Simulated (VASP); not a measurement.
# Yb (P6_3/mmc) in VASP: single point with PBE

Aim: the single point of Yb with PBE.

Everything below comes from runs of VASP 6.6.1. Logs are shortened: lines on timing, memory, paths and dates and some standing lists are left out, and cuts for length are marked.

## (1) The cell of the first run

It takes space group P6_3/mmc (No. 194, hexagonal). Conventional cell: a = 3.695 Å, b = 3.695 Å, c = 12.079 Å, α = 90.00°, β = 90.00°, γ = 120.00°. Yb (site symmetry -3m) has 12 Yb at 3.70 Å within 4.9 Å. Within 4.9 Å of Yb (site symmetry -6m2) lie 12 Yb at 3.70 Å.

This isn't the form of Yb at room conditions, which is fcc.

## (2) Single point, PBE

INCAR

```
SYSTEM = Yb
PREC = Accurate
ENCUT = 690
EDIFF = 1E-6
ISMEAR = -1
SIGMA = 0.1
LREAL = .FALSE.
LASPH = .TRUE.
NELM = 300
ALGO = All
ISIF = 2
LWAVE = .FALSE.
LCHARG = .TRUE.
GGA = PE
LVHAR = .TRUE.
NBANDS = 56
GGA_COMPAT = .FALSE.
LMAXMIX = 6
ISEARCH = 1
KPAR = 4
```

KPOINTS

```
regular mesh
0
G
  13 13 4
  0 0 0
```

POSCAR

```
Yb
1.0
    3.6952680013      0.0000000000      0.0000000000
   -1.8476340006      3.2001959629      0.0000000000
    0.0000000000      0.0000000000     12.0789230722
Yb
4
Direct
    1.0000000000      1.0000000000      1.0000000000
    1.0000000000      1.0000000000      0.5000000000
    0.3333333333      0.6666666667      0.2500000000
    0.6666666667      0.3333333333      0.7500000000
```

Potentials or basis: VASP PAW PBE potentials, release 64 (Yb).

Launch:

```sh
$ cat potpaw_PBE.64/Yb/POTCAR > POTCAR
$ mpirun -np 4 vasp_std > vasp.out
```

OUTCAR:

```text
SYSTEM = Yb
   PREC = Accurate
   ENCUT = 690
   EDIFF = 1E-6
   ISMEAR = -1
   LREAL = .FALSE.
   LASPH = .TRUE.
   NELM = 300
   ISIF = 2
   GGA = PE

 ion  position               nearest neighbor table
   1  0.000  0.000  0.000-   3 3.70   4 3.70   3 3.70   4 3.70   4 3.70   3 3.70
   2  0.000  0.000  0.500-   3 3.70   4 3.70   3 3.70   4 3.70   4 3.70   3 3.70
   3  0.333  0.667  0.250-   1 3.70   2 3.70   1 3.70   2 3.70   1 3.70   2 3.70
   4  0.667  0.333  0.750-   1 3.70   2 3.70   1 3.70   2 3.70   1 3.70   2 3.70

  LATTYP: Found a hexagonal cell.
 ALAT       =     3.6952680013
 C/A-ratio  =     3.2687542738

  Lattice vectors:

 A1 = (   3.6952680013,   0.0000000000,   0.0000000000)
 A2 = (  -1.8476340006,   3.2001959629,   0.0000000000)
 A3 = (   0.0000000000,   0.0000000000,  12.0789230722)

Analysis of symmetry for initial positions (statically):
=====================================================================
 Subroutine PRICEL returns:
 Original cell was already a primitive cell.

 Routine SETGRP: Setting up the symmetry group for a
 hexagonal supercell.

 Subroutine GETGRP returns: Found 24 space group operations
 (whereof 12 operations were pure point group operations)
 out of a pool of 24 trial point group operations.

The static configuration has the point symmetry D_3d.
 The point group associated with its full space group is D_6h.

Analysis of symmetry for dynamics (positions and initial velocities):
=====================================================================
 Subroutine PRICEL returns:
 Original cell was already a primitive cell.

 Routine SETGRP: Setting up the symmetry group for a
 hexagonal supercell.

 Subroutine GETGRP returns: Found 24 space group operations
 (whereof 12 operations were pure point group operations)
 out of a pool of 24 trial point group operations.

The dynamic configuration has the point symmetry D_3d.
 The point group associated with its full space group is D_6h.

 Subroutine INISYM returns: Found 24 space group operations
 (whereof 12 operations are pure point group operations),
 and found     1 'primitive' translations

----------------------------------------------------------------------------------------

                                     Primitive cell

  volume of cell :     142.8403

  direct lattice vectors                    reciprocal lattice vectors
     3.695268001  0.000000000  0.000000000     0.270616367  0.156240432  0.000000000
    -1.847634001  3.200195963  0.000000000     0.000000000  0.312480864  0.000000000
     0.000000000  0.000000000 12.078923072     0.000000000  0.000000000  0.082788838

  length of vectors
     3.695268001  3.695268001 12.078923072     0.312480864  0.312480864  0.082788838

  position of ions in fractional coordinates (direct lattice)
     0.000000000  0.000000000  0.000000000
     0.000000000  0.000000000  0.500000000
     0.333333333  0.666666667  0.250000000
     0.666666667  0.333333333  0.750000000

  ion indices of the primitive-cell ions
   primitive index   ion index
                 1           1
                 2           2
                 3           3
                 4           4

----------------------------------------------------------------------------------------

 KPOINTS: regular mesh

Automatic generation of k-mesh.
 Grid dimensions read from file:
 generate k-points for:   13   13    4

 Generating k-lattice:

  Cartesian coordinates                     Fractional coordinates (reciprocal lattice)
     0.020816644  0.012018495  0.000000000     0.076923077  0.000000000  0.000000000
     0.000000000  0.024036990  0.000000000     0.000000000  0.076923077  0.000000000
     0.000000000  0.000000000  0.020697209     0.000000000  0.000000000  0.250000000

  Length of vectors
     0.024036990  0.024036990  0.020697209

  Shift w.r.t. Gamma in fractional coordinates (k-lattice)
     0.000000000  0.000000000  0.000000000

 Subroutine IBZKPT returns following result:
 ===========================================

 Found     63 irreducible k-points:

 Following reciprocal coordinates:
            Coordinates               Weight
  0.000000  0.000000  0.000000      1.000000
  0.076923 -0.000000  0.000000      6.000000
  0.153846 -0.000000  0.000000      6.000000
  0.230769 -0.000000  0.000000      6.000000
  0.307692 -0.000000  0.000000      6.000000
  0.384615 -0.000000  0.000000      6.000000
[... 16 lines left out ...]
  0.076923 -0.000000  0.250000     12.000000
  0.153846 -0.000000  0.250000     12.000000
 [... further k-points ...]
   k-points           NKPTS =     63   k-points in BZ     NKDIM =     63   number of bands    NBANDS=     56
   number of dos      NEDOS =    301   number of ions     NIONS =      4
   total plane-waves  NPLWV = 110592
   dimension x,y,z NGX =    32 NGY =   32 NGZ =  108
   dimension x,y,z NGXF=    64 NGYF=   64 NGZF=  216
   ions per type =               4
   NGX,Y,Z   is equivalent  to a cutoff of  14.40, 14.40, 14.86 a.u.
   NGXF,Y,Z  is equivalent  to a cutoff of  28.79, 28.79, 29.73 a.u.
 SYSTEM =  Yb
   PREC   = accura    normal or accurate (medium, high low for compatibility)
   ISTART =      0    job   : 0-new  1-cont  2-samecut
   ICHARG =      2    charge: 1-file 2-atom 10-const
   ISPIN  =      1    spin polarized calculation?
   LNONCOLLINEAR =      F non collinear calculations
   LSORBIT =      F    spin-orbit coupling
   LASPH  =      T    aspherical Exc in radial PAW
   ENCUT  =  690.0 eV  50.71 Ry    7.12 a.u.   7.91  7.91 25.87*2*pi/ulx,y,z
   NELM   =    300;   NELMIN=  2; NELMDL= -5     # of ELM steps
   EDIFF  = 0.1E-05   stopping-criterion for ELM
   LREAL  =      F    real-space projection
   EDIFFG = 0.1E-04   stopping-criterion for IOM
   NSW    =      0    number of steps for IOM
   IBRION =     -1    ionic relax: 0-MD 1-quasi-New 2-CG
   NFREE  =      0    steps in history (QN), initial steepest desc. (CG)
   ISIF   =      2    stress and relaxation
   ISYM   =      2    0-nonsym 1-usesym 2-fastsym
   POTIM  = 0.5000    time-step for ionic-motion
   TEBEG  =    0.0;   TEEND  =   0.0 temperature during run
   PSTRESS=    0.0 pullay stress
   NELECT =      96.0000    total number of electrons
   NUPDOWN=      -1.0000    fix difference up-down
   EMIN   =  10.00;   EMAX   =-10.00  energy-range for DOS
   EFERMI =   0.00;   METHOD = LEGACY
   ISMEAR =    -1;   SIGMA  =   0.10  broadening in eV -4-tet -1-fermi 0-gaus
   EFERMI_NEDOS =   21; number of points for ismear=-14 and -15
   IALGO  =     58    algorithm
   IMIX   =      4    mixing-type and parameters
     AMIX     =   0.40;   BMIX     =  1.00
     AMIX_MAG =   1.60;   BMIX_MAG =  1.00
  volume/ion in A,a.u.               =      35.71       240.98
  Fermi-wavevector in a.u.,A,eV,Ry     =   1.433997  2.709862 27.978316  2.056348
  Thomas-Fermi vector in A             =   2.553454
   LORBIT       =      0    0 simple, 1 ext, 2 COOP (PROOUT), +10 PAW based schemes
   GGA     = PE    functional components
   LHFCALC =     F    Hartree Fock is set to
   AEXX    =    0.0000 exact exchange contribution
   IVDW    =     0    specifies the selected vdW correction
   LEPSILON=     F    determine dielectric tensor
   LRPA    =     F    only Hartree local field effects (RPA)
 non-spin polarized calculation
  energy-cutoff  :      690.00
  volume of cell :      142.84
 maximum number of plane-waves:      5918
 NGX is ok and might be reduce to    32

 number of electron      96.0000004 magnetization

 Free energy of the ion-electron system (eV)
  ---------------------------------------------------
  ext. energy  EPLUGINS =         0.00000000
  ---------------------------------------------------
  free energy    TOTEN  =       -14.41470210 eV

  energy without entropy =      -14.03708729  energy(sigma->0) =      -14.22589470

 E-fermi :   1.6223     XC(G=0):  -9.4765

 val. band max:        1.6195937033   @ k =   0.2308   0.0769   0.0000
 cond. band min:       1.6426810825   @ k =   0.4615   0.0000   0.0000
 fundamental gap:      0.0230873792
 Fermi energy:         1.6223196537

 k-point     1 :       0.0000    0.0000    0.0000
  band No.  band energies     occupation
      1     -50.2003      2.00000
      2     -50.1920      2.00000
      3     -50.1918      2.00000
      4     -50.1835      2.00000
      5     -22.7102      2.00000
      6     -22.5429      2.00000
[... 48 lines left out ...]
     55       4.5287      0.00000
     56       4.6954      0.00000

 k-point     2 :       0.0769   -0.0000    0.0000
  band No.  band energies     occupation
      1     -50.1995      2.00000
      2     -50.1914      2.00000
      3     -50.1911      2.00000
      4     -50.1831      2.00000
      5     -22.7037      2.00000
      6     -22.5447      2.00000
[... 48 lines left out ...]
     55       4.3910      0.00000
     56       4.6916      0.00000

 k-point     3 :       0.1538   -0.0000    0.0000
  band No.  band energies     occupation
      1     -50.1970      2.00000
      2     -50.1896      2.00000
      3     -50.1894      2.00000
      4     -50.1819      2.00000
      5     -22.6851      2.00000
      6     -22.5544      2.00000
[... 1172 lines left out ...]
 k-point    23 :       0.0769   -0.0000    0.2500
  band No.  band energies     occupation
      1     -50.1988      2.00000
      2     -50.1944      2.00000
      3     -50.1881      2.00000
      4     -50.1837      2.00000
      5     -22.6917      2.00000
      6     -22.6058      2.00000
[... 48 lines left out ...]
     55       4.4793      0.00000
     56       4.6983      0.00000

 k-point    24 :       0.1538   -0.0000    0.2500
  band No.  band energies     occupation
      1     -50.1964      2.00000
      2     -50.1924      2.00000
      3     -50.1866      2.00000
      4     -50.1825      2.00000
      5     -22.6752      2.00000
      6     -22.6038      2.00000
[... 48 lines left out ...]
     55       4.6949      0.00000
     56       4.7975      0.00000

 [... further k-points ...]

------------------------ aborting loop because EDIFF is reached ----------------------------------------

  FORCE on cell =-STRESS in cart. coord.  units (eV):
  Direction    XX          YY          ZZ          XY          YZ          ZX
  --------------------------------------------------------------------------------------
  -------------------------------------------------------------------------------------
  Total       -0.2343351     -0.2343351     -0.2172654     -0.0000000     -0.0000000      0.0000000
  in kB       -2.6284347     -2.6284347     -2.4369708     -0.0000000     -0.0000000      0.0000000
  external PRESSURE =      -2.5646134 kB  Pullay stress =       0.0000000 kB

 VOLUME and BASIS-vectors are now :
 -----------------------------------------------------------------------------
  energy-cutoff  :      690.00
  volume of cell :      142.84
      direct lattice vectors                 reciprocal lattice vectors
     3.695268001  0.000000000  0.000000000     0.270616367  0.156240432  0.000000000
    -1.847634001  3.200195963  0.000000000     0.000000000  0.312480864  0.000000000
     0.000000000  0.000000000 12.078923072     0.000000000  0.000000000  0.082788838

 POSITION                                       TOTAL-FORCE (eV/Angst)
 -----------------------------------------------------------------------------------
      0.00000      0.00000      0.00000        -0.000000      0.000000      0.000000
      0.00000      0.00000      6.03946        -0.000000      0.000000      0.000000
     -0.00000      2.13346      3.01973         0.000000     -0.000000     -0.000000
      1.84763      1.06673      9.05919        -0.000000      0.000000      0.000000
 -----------------------------------------------------------------------------------
    total drift:                               -0.000000      0.000000      0.000000

  FREE ENERGIE OF THE ION-ELECTRON SYSTEM (eV)
  ---------------------------------------------------
  free  energy   TOTEN  =       -14.4147020976 eV

  energy  without entropy=      -14.0371230839  energy(sigma->0) =      -14.22591259
```

Wall time 19 min (4 MPI ranks of Intel Xeon Platinum 8259CL at 2.50GHz (Skylake/Cascade Lake), shared host); peak memory 1.4 GiB.

What came out:

```
Free energy            : -14.4147 eV
Pressure               : -0.3 GPa
Band gap on the k mesh : zero (bands 48 and 49 overlap by 0.11 eV)
```

Caveat: spin-orbit coupling is left out, which moves the levels of the heavy elements. Spin polarisation is off, so any magnetic state and its effect on volume and gap are missing.

The gap in the log of VASP goes by the Fermi energy; the results here count the filled bands.